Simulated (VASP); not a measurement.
# CsI (Cmmm) in VASP: a series of runs

CsI is run at these levels: PBE; tasks: single point.

All numbers are computed with VASP 6.6.1; they aren't measurements. Logs are shortened: lines on timing, memory, paths and dates and some standing lists are left out, and cuts for length are marked.

### 1 The cell of the first run

The structure is orthorhombic, space group Cmmm (No. 65). Conventional cell: a = 6.499 Å, b = 6.697 Å, c = 4.665 Å, α = 90.00°, β = 90.00°, γ = 90.00°. Within 5.3 Å of Cs (site symmetry mmm) lie 8 I at 4.00 to 4.08 Å and 6 Cs at 4.67 Å. I (site symmetry mmm) has 8 Cs at 4.00 to 4.08 Å and 6 I at 4.67 Å within 5.3 Å.

### 2 Single point, PBE

The input, INCAR:

```
PREC = Accurate
ENCUT = 500
EDIFF = 1E-6
ISMEAR = 0
SIGMA = 0.05
LREAL = False
LASPH = True
NELM = 120
ALGO = Normal
ISIF = 2
LWAVE = False
LCHARG = False
GGA = PE
NBANDS = 15
GGA_COMPAT = False
```

The input, KPOINTS:

```
regular mesh
0
Gamma
  8 8 8
```

The input, POSCAR:

```
CsI
1.0
    4.6654671083      0.0699820066      0.0000000000
    0.0699820066      4.6654671083      0.0000000000
    0.0000000000      0.0000000000      4.6654671083
Cs I
1 1
Direct
    0.0000000000      0.0000000000      0.0000000000
    0.5000000000      0.5000000000      0.5000000000
```

Potentials or basis: VASP PAW PBE potentials, release 64 (Cs_sv, I).

Command:

```bash
$ cat potpaw_PBE.64/Cs_sv/POTCAR potpaw_PBE.64/I/POTCAR > POTCAR
$ mpirun -np 1 vasp_std > vasp.out
```

OUTCAR:

```text
PREC = Accurate
   ENCUT = 500
   EDIFF = 1E-6
   ISMEAR = 0
   LREAL = False
   LASPH = True
   NELM = 120
   ISIF = 2
   GGA = PE

 ion  position               nearest neighbor table
   1  0.000  0.000  0.000-
   2  0.500  0.500  0.500-

  LATTYP: Found a base centered orthorhombic cell.
 ALAT       =     6.4989973565
 B/A-ratio  =     1.0304568528
 C/A-ratio  =     0.7178749048

  Lattice vectors:

 A1 = (  -0.0699820066,  -4.6654671083,   0.0000000000)
 A2 = (   4.6654671083,   0.0699820066,   0.0000000000)
 A3 = (   0.0000000000,   0.0000000000,   4.6654671083)

Analysis of symmetry for initial positions (statically):
=====================================================================
 Subroutine PRICEL returns:
 Original cell was already a primitive cell.

 Routine SETGRP: Setting up the symmetry group for a
 base centered orthorhombic supercell.

 Subroutine GETGRP returns: Found  8 space group operations
 (whereof  8 operations were pure point group operations)
 out of a pool of  8 trial point group operations.

The static configuration has the point symmetry D_2h.

Analysis of symmetry for dynamics (positions and initial velocities):
=====================================================================
 Subroutine PRICEL returns:
 Original cell was already a primitive cell.

 Routine SETGRP: Setting up the symmetry group for a
 base centered orthorhombic supercell.

 Subroutine GETGRP returns: Found  8 space group operations
 (whereof  8 operations were pure point group operations)
 out of a pool of  8 trial point group operations.

The dynamic configuration has the point symmetry D_2h.

 Subroutine INISYM returns: Found  8 space group operations
 (whereof  8 operations are pure point group operations),
 and found     1 'primitive' translations

----------------------------------------------------------------------------------------

                                     Primitive cell

  volume of cell :     101.5284

  direct lattice vectors                    reciprocal lattice vectors
     4.665467108  0.069982007  0.000000000     0.214389048 -0.003215836  0.000000000
     0.069982007  4.665467108  0.000000000    -0.003215836  0.214389048  0.000000000
     0.000000000  0.000000000  4.665467108     0.000000000  0.000000000  0.214340810

  length of vectors
     4.665991944  4.665991944  4.665467108     0.214413165  0.214413165  0.214340810

  position of ions in fractional coordinates (direct lattice)
     0.000000000  0.000000000  0.000000000
     0.500000000  0.500000000  0.500000000

  ion indices of the primitive-cell ions
   primitive index   ion index
                 1           1
                 2           2
[... 86 lines left out ...]
   EFERMI =   0.00;   METHOD = LEGACY
   ISMEAR =     0;   SIGMA  =   0.05  broadening in eV -4-tet -1-fermi 0-gaus
   EFERMI_NEDOS =   21; number of points for ismear=-14 and -15
   IALGO  =     38    algorithm
   IMIX   =      4    mixing-type and parameters
     AMIX     =   0.40;   BMIX     =  1.00
     AMIX_MAG =   1.60;   BMIX_MAG =  1.00
  volume/ion in A,a.u.               =      50.76       342.57
  Fermi-wavevector in a.u.,A,eV,Ry     =   0.884271  1.671031 10.638885  0.781936
  Thomas-Fermi vector in A             =   2.005149
   LORBIT       =      0    0 simple, 1 ext, 2 COOP (PROOUT), +10 PAW based schemes
   GGA     = PE    functional components
   LHFCALC =     F    Hartree Fock is set to
   AEXX    =    0.0000 exact exchange contribution
   IVDW    =     0    specifies the selected vdW correction
   LEPSILON=     F    determine dielectric tensor
   LRPA    =     F    only Hartree local field effects (RPA)
 non-spin polarized calculation
 Gauss-broadening in eV      SIGMA  =   0.05
  energy-cutoff  :      500.00
  volume of cell :      101.53
 maximum number of plane-waves:      2597
 NGX is ok and might be reduce to    36
   NGX = 17   NGY = 17   NGZ = 17

 number of electron      15.9999998 magnetization

 Free energy of the ion-electron system (eV)
  ---------------------------------------------------
  ext. energy  EPLUGINS =         0.00000000
  ---------------------------------------------------
  free energy    TOTEN  =        -5.44169454 eV

  energy without entropy =       -5.44169454  energy(sigma->0) =       -5.44169454

 E-fermi :   0.7510     XC(G=0):  -7.4975

 val. band max:        0.4473952727   @ k =   0.5000   0.0000   0.5000
 cond. band min:       4.1255564170   @ k =   0.0000   0.0000   0.0000
 fundamental gap:      3.6781611443
 Fermi energy:         0.7509967173

 k-point     1 :       0.0000    0.0000    0.0000
  band No.  band energies     occupation
      1     -20.0278      2.00000
      2     -10.1159      2.00000
      3      -6.7414      2.00000
      4      -6.7365      2.00000
      5      -6.7323      2.00000
      6       0.3472      2.00000
      7       0.3511      2.00000
      8       0.3561      2.00000
      9       4.1256      0.00000
     10       4.7154      0.00000
     11       4.7200      0.00000
     12       7.9836      0.00000
     13       8.0530      0.00000
     14       8.1543      0.00000
[... 401 lines left out ...]
      2     -10.1061      2.00000
      3      -6.8307      2.00000
      4      -6.7327      2.00000
      5      -6.7057      2.00000
      6      -0.3876      2.00000
      7       0.1527      2.00000
      8       0.3020      2.00000
      9       5.2450      0.00000
     10       5.3258      0.00000
     11       5.9224      0.00000
     12       7.5367      0.00000
     13       7.8126      0.00000
     14       8.5484      0.00000
     15       9.0946      0.00000

 [... further k-points ...]

------------------------ aborting loop because EDIFF is reached ----------------------------------------

  FORCE on cell =-STRESS in cart. coord.  units (eV):
  Direction    XX          YY          ZZ          XY          YZ          ZX
  --------------------------------------------------------------------------------------
  -------------------------------------------------------------------------------------
  Total        0.0287580      0.0287580      0.0306149     -0.0795805      0.0000000      0.0000000
  in kB        0.4538182      0.4538182      0.4831214     -1.2558263      0.0000000      0.0000000
  external PRESSURE =       0.4635859 kB  Pullay stress =       0.0000000 kB

 VOLUME and BASIS-vectors are now :
 -----------------------------------------------------------------------------
  energy-cutoff  :      500.00
  volume of cell :      101.53
      direct lattice vectors                 reciprocal lattice vectors
     4.665467108  0.069982007  0.000000000     0.214389048 -0.003215836  0.000000000
     0.069982007  4.665467108  0.000000000    -0.003215836  0.214389048  0.000000000
     0.000000000  0.000000000  4.665467108     0.000000000  0.000000000  0.214340810

 POSITION                                       TOTAL-FORCE (eV/Angst)
 -----------------------------------------------------------------------------------
      0.00000      0.00000      0.00000        -0.000000      0.000000      0.000000
      2.36772      2.36772      2.33273         0.000000      0.000000      0.000000
 -----------------------------------------------------------------------------------
    total drift:                                0.000000      0.000000      0.000000

  FREE ENERGIE OF THE ION-ELECTRON SYSTEM (eV)
  ---------------------------------------------------
  free  energy   TOTEN  =        -5.4416945411 eV

  energy  without entropy=       -5.4416945411  energy(sigma->0) =       -5.44169454
```

Wall time 2 min (1 thread of Intel Xeon 8259CL, shared host); peak memory 0.31 GiB.

Results:

* Free energy: -5.4417 eV
* Pressure: 0.0 GPa
* Band gap on the k mesh: 3.68 eV (least direct gap 3.77 eV)

Stress tensor (GPa, compression positive):
```
 0.05 -0.13  0.00
-0.13  0.05  0.00
 0.00  0.00  0.05
```

Caveat: spin-orbit coupling is left out, which moves the levels of the heavy elements. A k mesh can miss the band edges.

### 3 Single point, PBE

INCAR is that of step 2.

KPOINTS is that of step 2.

The input, POSCAR:

```
CsI
1.0
    4.6654673611      0.0699820104      0.0000000000
    0.0699820104      4.6654673611      0.0000000000
    0.0000000000      0.0000000000      4.6654673611
Cs I
1 1
Direct
    0.0000000000      0.0000000000      0.0000000000
    0.5000000000      0.5000000000      0.5000000000
```

Potentials or basis: VASP PAW PBE potentials, release 64 (Cs_sv, I).

Command:

```bash
$ cat potpaw_PBE.64/Cs_sv/POTCAR potpaw_PBE.64/I/POTCAR > POTCAR
$ mpirun -np 1 vasp_std > vasp.out
```

OUTCAR:

```text
PREC = Accurate
   ENCUT = 500
   EDIFF = 1E-6
   ISMEAR = 0
   LREAL = False
   LASPH = True
   NELM = 120
   ISIF = 2
   GGA = PE

 ion  position               nearest neighbor table
   1  0.000  0.000  0.000-
   2  0.500  0.500  0.500-

  LATTYP: Found a base centered orthorhombic cell.
 ALAT       =     6.4989977086
 B/A-ratio  =     1.0304568528
 C/A-ratio  =     0.7178749048

  Lattice vectors:

 A1 = (  -0.0699820104,  -4.6654673611,   0.0000000000)
[... 618 lines left out ...]

------------------------ aborting loop because EDIFF is reached ----------------------------------------

  FORCE on cell =-STRESS in cart. coord.  units (eV):
  Direction    XX          YY          ZZ          XY          YZ          ZX
  --------------------------------------------------------------------------------------
  -------------------------------------------------------------------------------------
  Total        0.0287571      0.0287571      0.0306139     -0.0795805      0.0000000      0.0000000
  in kB        0.4538028      0.4538028      0.4831049     -1.2558256      0.0000000      0.0000000
  external PRESSURE =       0.4635702 kB  Pullay stress =       0.0000000 kB

 VOLUME and BASIS-vectors are now :
 -----------------------------------------------------------------------------
  energy-cutoff  :      500.00
  volume of cell :      101.53
      direct lattice vectors                 reciprocal lattice vectors
     4.665467361  0.069982010  0.000000000     0.214389036 -0.003215836  0.000000000
     0.069982010  4.665467361  0.000000000    -0.003215836  0.214389036  0.000000000
     0.000000000  0.000000000  4.665467361     0.000000000  0.000000000  0.214340799

 POSITION                                       TOTAL-FORCE (eV/Angst)
 -----------------------------------------------------------------------------------
      0.00000      0.00000      0.00000        -0.000000      0.000000      0.000000
      2.36772      2.36772      2.33273         0.000000      0.000000      0.000000
 -----------------------------------------------------------------------------------
    total drift:                               -0.000000      0.000000      0.000000

  FREE ENERGIE OF THE ION-ELECTRON SYSTEM (eV)
  ---------------------------------------------------
  free  energy   TOTEN  =        -5.4416945458 eV

  energy  without entropy=       -5.4416945458  energy(sigma->0) =       -5.44169455
```

Run time: 54 s. Hardware: 1 thread of AMD EPYC 9R45 (Zen 5), shared host; peak memory 0.28 GiB.

Results:

- Free energy: -5.4417 eV
- Pressure: 0.0 GPa
- Band gap on the k mesh: 3.68 eV (least direct gap 3.77 eV)

Levels at points of the mesh, in eV from the valence-band top:
| k point | band 4 | band 5 | band 6 | band 7 | band 8 | band 9 | band 10 | band 11 | band 12 | band 13 |
| --- | --- | --- | --- | --- | --- | --- | --- | --- | --- | --- |
| (0.00, 0.00, 0.00) | -7.18 | -7.18 | -0.10 | -0.10 | -0.09 | 3.68 | 4.27 | 4.27 | 7.54 | 7.61 |
| (0.50, 0.00, 0.00) | -7.13 | -7.13 | -1.41 | -0.21 | -0.21 | 5.22 | 6.22 | 6.44 | 6.85 | 7.69 |
| (0.50, 0.50, 0.00) | -7.47 | -7.10 | -0.84 | -0.79 | 0.00 | 4.25 | 4.90 | 6.07 | 6.08 | 9.20 |
| (0.00, 0.00, 0.50) | -7.14 | -7.13 | -1.41 | -0.26 | -0.17 | 5.22 | 6.22 | 6.43 | 6.85 | 7.56 |
| (0.50, 0.00, 0.50) | -7.48 | -7.10 | -0.81 | -0.81 | 0.00 | 4.25 | 4.89 | 6.08 | 6.08 | 9.22 |
| (0.50, 0.50, 0.50) | -7.39 | -7.38 | -1.16 | -1.16 | -1.16 | 6.86 | 6.98 | 7.10 | 7.46 | 7.57 |

Caveat: spin-orbit coupling is left out, which moves the levels of the heavy elements. A k mesh can miss the band edges.
